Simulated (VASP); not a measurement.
# Bi2Se3 (R-3m) in VASP: single point with PBE

Aim: the single point of Bi2Se3 with PBE.

Everything below comes from runs of VASP 6.6.1. Logs are shortened: lines on timing, memory, paths and dates and some standing lists are left out, and cuts for length are marked.

## 1. The cell of the first run

Symmetry: R-3m, No. 166, trigonal system. Conventional cell: a = 3.927 Å, b = 3.927 Å, c = 27.405 Å, α = 90.00°, β = 90.00°, γ = 120.00°. Se (site symmetry 3m) has 3 Bi at 2.83 Å and 3 Se at 3.13 Å within 3.7 Å. Se (site symmetry -3m) has 6 Bi at 2.89 Å and 6 Se at 3.93 Å within 4.0 Å. Within 3.7 Å of Bi (site symmetry 3m) lie 6 Se at 2.83 to 2.89 Å.

## 2. Single point, PBE

Input file INCAR:

```
PREC = Accurate
ENCUT = 520
EDIFF = 1E-6
ISMEAR = 1
SIGMA = 0.1761
LREAL = F
LASPH = T
NELM = 80
ALGO = Normal
ISIF = 2
LWAVE = F
LCHARG = F
GGA = PE
NBANDS = 32
```

Input file KPOINTS:

```
Automatic mesh
0
Gamma
  8 8 8
```

Input file POSCAR:

```
Bi2Se3
1.0
    0.8190750000     -3.8402570000      0.0000000000
    0.8190750000     -1.8327770000     -3.3746870000
    8.5930520000      3.8402570000      0.0000000000
Se Bi
3 2
Direct
    0.4120000000      0.7940000000      0.6180000000
    0.5880000000      0.2060000000      0.3820000000
    0.0000000000      0.0000000000      0.0000000000
    0.7980000000      0.6010000000      0.1970000000
    0.2020000000      0.3990000000      0.8030000000
```

Potentials or basis: VASP PAW PBE potentials, release 64 (Se, Bi_d).

The run is started by

```sh
$ cat potpaw_PBE.64/Se/POTCAR potpaw_PBE.64/Bi_d/POTCAR > POTCAR
$ mpirun -np 1 vasp_std > vasp.out
```

OUTCAR:

```text
PREC = Accurate
   ENCUT = 520
   EDIFF = 1E-6
   ISMEAR = 1
   LREAL = F
   LASPH = T
   NELM = 80
   ISIF = 2
   GGA = PE

 ion  position               nearest neighbor table
   1  0.412  0.794  0.618-   5 2.83   5 2.83   5 2.83
   2  0.588  0.206  0.382-   4 2.83   4 2.83   4 2.83
   3  0.000  0.000  0.000-   4 2.89   5 2.89   4 2.89   5 2.89   5 2.89   4 2.89
   4  0.798  0.601  0.197-   2 2.83   2 2.83   2 2.83   3 2.89   3 2.89   3 2.89
   5  0.202  0.399  0.803-   1 2.83   1 2.83   1 2.83   3 2.89   3 2.89   3 2.89

  LATTYP: Found a trigonal (rhomboedric) cell.
 ALAT       =     9.4121260351
 COS(alpha) =     0.9129765479

  Lattice vectors:

 A1 = (   8.5930520000,   3.8402570000,   0.0000000000)
 A2 = (   8.5930520000,   1.8327770000,   3.3746870000)
 A3 = (   9.4121270000,   0.0000000000,   0.0000000000)

Analysis of symmetry for initial positions (statically):
=====================================================================
 Subroutine PRICEL returns:
 Original cell was already a primitive cell.

 Routine SETGRP: Setting up the symmetry group for a
 trigonal (rhombohedral) supercell.

 Subroutine GETGRP returns: Found 12 space group operations
 (whereof 12 operations were pure point group operations)
 out of a pool of 12 trial point group operations.

The static configuration has the point symmetry D_3d.

Analysis of symmetry for dynamics (positions and initial velocities):
=====================================================================
 Subroutine PRICEL returns:
 Original cell was already a primitive cell.

 Routine SETGRP: Setting up the symmetry group for a
 trigonal (rhombohedral) supercell.

 Subroutine GETGRP returns: Found 12 space group operations
 (whereof 12 operations were pure point group operations)
 out of a pool of 12 trial point group operations.

The dynamic configuration has the point symmetry D_3d.

 Subroutine INISYM returns: Found 12 space group operations
 (whereof 12 operations are pure point group operations),
 and found     1 'primitive' translations

----------------------------------------------------------------------------------------

                                     Primitive cell

  volume of cell :     121.9780

  direct lattice vectors                    reciprocal lattice vectors
     0.819075000 -3.840257000  0.000000000     0.106245910 -0.237738420  0.154901737
     0.819075000 -1.832777000 -3.374687000     0.000000000  0.000000000 -0.296323778
     8.593052000  3.840257000  0.000000000     0.106245910  0.022660819  0.013480107

  length of vectors
     3.926634396  3.926635676  9.412126035     0.302988940  0.296323778  0.109468806

  position of ions in fractional coordinates (direct lattice)
     0.412000000  0.794000000  0.618000000
     0.588000000  0.206000000  0.382000000
     0.000000000  0.000000000  0.000000000
     0.798000000  0.601000000  0.197000000
     0.202000000  0.399000000  0.803000000

  ion indices of the primitive-cell ions
   primitive index   ion index
                 1           1
                 2           2
                 3           3
                 4           4
                 5           5

----------------------------------------------------------------------------------------

 KPOINTS: Automatic mesh

Automatic generation of k-mesh.
 Grid dimensions read from file:
 generate k-points for:    8    8    8

 Generating k-lattice:

  Cartesian coordinates                     Fractional coordinates (reciprocal lattice)
     0.013280739 -0.029717302  0.019362717     0.125000000  0.000000000  0.000000000
     0.000000000  0.000000000 -0.037040472     0.000000000  0.125000000  0.000000000
     0.013280739  0.002832602  0.001685013     0.000000000  0.000000000  0.125000000

  Length of vectors
     0.037873617  0.037040472  0.013683601

  Shift w.r.t. Gamma in fractional coordinates (k-lattice)
     0.000000000  0.000000000  0.000000000

 Subroutine IBZKPT returns following result:
 ===========================================

 Found     65 irreducible k-points:

 Following reciprocal coordinates:
            Coordinates               Weight
  0.000000  0.000000  0.000000      1.000000
  0.125000  0.000000  0.000000      6.000000
  0.250000  0.000000  0.000000      6.000000
  0.375000  0.000000  0.000000      6.000000
  0.500000  0.000000  0.000000      3.000000
  0.000000  0.125000  0.000000      6.000000
[... 16 lines left out ...]
  0.125000  0.000000  0.125000      6.000000
  0.250000 -0.000000  0.125000      6.000000
 [... further k-points ...]
   k-points           NKPTS =     65   k-points in BZ     NKDIM =     65   number of bands    NBANDS=     32
   number of dos      NEDOS =    301   number of ions     NIONS =      5
   total plane-waves  NPLWV =  63000
   dimension x,y,z NGX =    30 NGY =   30 NGZ =   70
   dimension x,y,z NGXF=    60 NGYF=   60 NGZF=  140
   ions per type =               3   2
   NGX,Y,Z   is equivalent  to a cutoff of  12.70, 12.70, 12.36 a.u.
   NGXF,Y,Z  is equivalent  to a cutoff of  25.40, 25.40, 24.73 a.u.
 SYSTEM =  unknown system
   PREC   = accura    normal or accurate (medium, high low for compatibility)
   ISTART =      0    job   : 0-new  1-cont  2-samecut
   ICHARG =      2    charge: 1-file 2-atom 10-const
   ISPIN  =      1    spin polarized calculation?
   LNONCOLLINEAR =      F non collinear calculations
   LSORBIT =      F    spin-orbit coupling
   LASPH  =      T    aspherical Exc in radial PAW
   ENCUT  =  520.0 eV  38.22 Ry    6.18 a.u.   7.30  7.30 17.50*2*pi/ulx,y,z
   NELM   =     80;   NELMIN=  2; NELMDL= -5     # of ELM steps
   EDIFF  = 0.1E-05   stopping-criterion for ELM
   LREAL  =      F    real-space projection
   EDIFFG = 0.1E-04   stopping-criterion for IOM
   NSW    =      0    number of steps for IOM
   IBRION =     -1    ionic relax: 0-MD 1-quasi-New 2-CG
   NFREE  =      0    steps in history (QN), initial steepest desc. (CG)
   ISIF   =      2    stress and relaxation
   ISYM   =      2    0-nonsym 1-usesym 2-fastsym
   POTIM  = 0.5000    time-step for ionic-motion
   TEBEG  =    0.0;   TEEND  =   0.0 temperature during run
   PSTRESS=    0.0 pullay stress
   NELECT =      48.0000    total number of electrons
   NUPDOWN=      -1.0000    fix difference up-down
   EMIN   =  10.00;   EMAX   =-10.00  energy-range for DOS
   EFERMI =   0.00;   METHOD = LEGACY
   ISMEAR =     1;   SIGMA  =   0.18  broadening in eV -4-tet -1-fermi 0-gaus
   EFERMI_NEDOS =   21; number of points for ismear=-14 and -15
   IALGO  =     38    algorithm
   IMIX   =      4    mixing-type and parameters
     AMIX     =   0.40;   BMIX     =  1.00
     AMIX_MAG =   1.60;   BMIX_MAG =  1.00
  volume/ion in A,a.u.               =      24.40       164.63
  Fermi-wavevector in a.u.,A,eV,Ry     =   1.199669  2.267045 19.581578  1.439205
  Thomas-Fermi vector in A             =   2.335525
   LORBIT       =      0    0 simple, 1 ext, 2 COOP (PROOUT), +10 PAW based schemes
   GGA     = PE    functional components
   LHFCALC =     F    Hartree Fock is set to
   AEXX    =    0.0000 exact exchange contribution
   IVDW    =     0    specifies the selected vdW correction
   LEPSILON=     F    determine dielectric tensor
   LRPA    =     F    only Hartree local field effects (RPA)
 non-spin polarized calculation
 Methfessel and Paxton  Order N= 1 SIGMA  =   0.18
  energy-cutoff  :      520.00
  volume of cell :      121.98
 maximum number of plane-waves:      3331
 NGX is ok and might be reduce to    30

 number of electron      48.0000012 magnetization

 Free energy of the ion-electron system (eV)
  ---------------------------------------------------
  ext. energy  EPLUGINS =         0.00000000
  ---------------------------------------------------
  free energy    TOTEN  =       -19.23650723 eV

  energy without entropy =      -19.23818425  energy(sigma->0) =      -19.23706624

 E-fermi :   7.4002     XC(G=0): -10.2580

 val. band max:        7.2904721220   @ k =   0.0000   0.0000   0.0000
 cond. band min:       7.5359648231   @ k =   0.0000   0.5000   0.0000
 fundamental gap:      0.2454927011
 Fermi energy:         7.4001788375

 k-point     1 :       0.0000    0.0000    0.0000
  band No.  band energies     occupation
      1     -16.4275      2.00000
      2     -16.4275      2.00000
      3     -16.4224      2.00000
      4     -16.4224      2.00000
      5     -16.4024      2.00000
      6     -16.3971      2.00000
[... 24 lines left out ...]
     31      12.3644      0.00000
     32      13.1220      0.00000

 k-point     2 :       0.1250    0.0000    0.0000
  band No.  band energies     occupation
      1     -16.4315      2.00000
      2     -16.4251      2.00000
      3     -16.4208      2.00000
      4     -16.4157      2.00000
      5     -16.3988      2.00000
      6     -16.3947      2.00000
[... 24 lines left out ...]
     31      11.9891      0.00000
     32      12.4642      0.00000

 k-point     3 :       0.2500    0.0000    0.0000
  band No.  band energies     occupation
      1     -16.4438      2.00000
      2     -16.4338      2.00000
      3     -16.4073      2.00000
      4     -16.4039      2.00000
      5     -16.4017      2.00000
      6     -16.3946      2.00000
[... 24 lines left out ...]
     31      10.8703     -0.00000
     32      13.2293      0.00000

 k-point     4 :       0.3750    0.0000    0.0000
  band No.  band energies     occupation
      1     -16.4584      2.00000
      2     -16.4444      2.00000
      3     -16.4123      2.00000
      4     -16.4033      2.00000
      5     -16.4018      2.00000
      6     -16.3932      2.00000
[... 24 lines left out ...]
     31      11.7018      0.00000
     32      13.2469      0.00000

 k-point     5 :       0.5000    0.0000    0.0000
  band No.  band energies     occupation
      1     -16.4649      2.00000
      2     -16.4491      2.00000
      3     -16.4154      2.00000
      4     -16.4047      2.00000
      5     -16.4037      2.00000
      6     -16.3916      2.00000
[... 584 lines left out ...]
     31      12.4604      0.00000
     32      12.6864      0.00000

 k-point    22 :       0.0000    0.0000    0.1250
  band No.  band energies     occupation
      1     -16.4275      2.00000
      2     -16.4275      2.00000
      3     -16.4224      2.00000
      4     -16.4224      2.00000
      5     -16.4024      2.00000
      6     -16.3972      2.00000
[... 24 lines left out ...]
     31      12.2855      0.00000
     32      13.1797      0.00000

 k-point    23 :       0.1250    0.0000    0.1250
  band No.  band energies     occupation
      1     -16.4315      2.00000
      2     -16.4251      2.00000
      3     -16.4208      2.00000
      4     -16.4157      2.00000
      5     -16.3987      2.00000
      6     -16.3947      2.00000
[... 24 lines left out ...]
     31      12.2076      0.00000
     32      12.3962      0.00000

 k-point    24 :       0.2500   -0.0000    0.1250
  band No.  band energies     occupation
      1     -16.4437      2.00000
      2     -16.4339      2.00000
      3     -16.4073      2.00000
      4     -16.4040      2.00000
      5     -16.4017      2.00000
      6     -16.3946      2.00000
[... 24 lines left out ...]
     31      11.1217      0.00000
     32      12.9010      0.00000

 [... further k-points ...]

------------------------ aborting loop because EDIFF is reached ----------------------------------------

  FORCE on cell =-STRESS in cart. coord.  units (eV):
  Direction    XX          YY          ZZ          XY          YZ          ZX
  --------------------------------------------------------------------------------------
  -------------------------------------------------------------------------------------
  Total        9.0156090      9.9652536      9.9945154     -0.2122019     -0.0269317     -0.1262314
  in kB      118.4197355    130.8932862    131.2776384     -2.7872654     -0.3537466     -1.6580455
  external PRESSURE =     126.8635534 kB  Pullay stress =       0.0000000 kB

 VOLUME and BASIS-vectors are now :
 -----------------------------------------------------------------------------
  energy-cutoff  :      520.00
  volume of cell :      121.98
      direct lattice vectors                 reciprocal lattice vectors
     0.819075000 -3.840257000  0.000000000     0.106245910 -0.237738420  0.154901737
     0.819075000 -1.832777000 -3.374687000     0.000000000  0.000000000 -0.296323778
     8.593052000  3.840257000  0.000000000     0.106245910  0.022660819  0.013480107

 POSITION                                       TOTAL-FORCE (eV/Angst)
 -----------------------------------------------------------------------------------
      6.29831     -0.66413     -2.67950         0.251810      0.053707      0.031949
      3.93289     -1.16865     -0.69519        -0.251810     -0.053707     -0.031949
      0.00000      0.00000      0.00000         0.000000     -0.000000      0.000000
      2.83872     -3.40949     -2.02819         1.114279      0.237660      0.141376
      7.39248      1.57672     -1.34650        -1.114279     -0.237660     -0.141376
 -----------------------------------------------------------------------------------
    total drift:                                0.000000      0.000000     -0.000000

  FREE ENERGIE OF THE ION-ELECTRON SYSTEM (eV)
  ---------------------------------------------------
  free  energy   TOTEN  =       -19.2365072307 eV

  energy  without entropy=      -19.2381842549  energy(sigma->0) =      -19.23706624
```

Run time: 6.8 min. Hardware: 1 thread of Intel Xeon 8481C, shared host; peak memory 0.37 GiB.

Results:

| Property | Result |
| --- | --- |
| Free energy | -19.2365 eV |
| Pressure | 12.7 GPa |
| Largest force | 1.148 eV/Å |
| Band gap on the k mesh | 0.07 eV |

Forces in eV/Å, atoms in the order of the input:
```
Se   0.252  0.054  0.032
Se  -0.252 -0.054 -0.032
Se   0.000  0.000  0.000
Bi   1.114  0.238  0.141
Bi  -1.114 -0.238 -0.141
```

Caveat: the cell stands under pressure; the smearing spreads over this small gap; spin-orbit coupling is left out, which moves the levels of the heavy elements; forces of over 1 eV/Å act on the atoms, so gaps and moduli don't describe the material at rest. A k mesh can miss the band edges.

The gap in the log of VASP goes by the Fermi energy; the results here count the filled bands.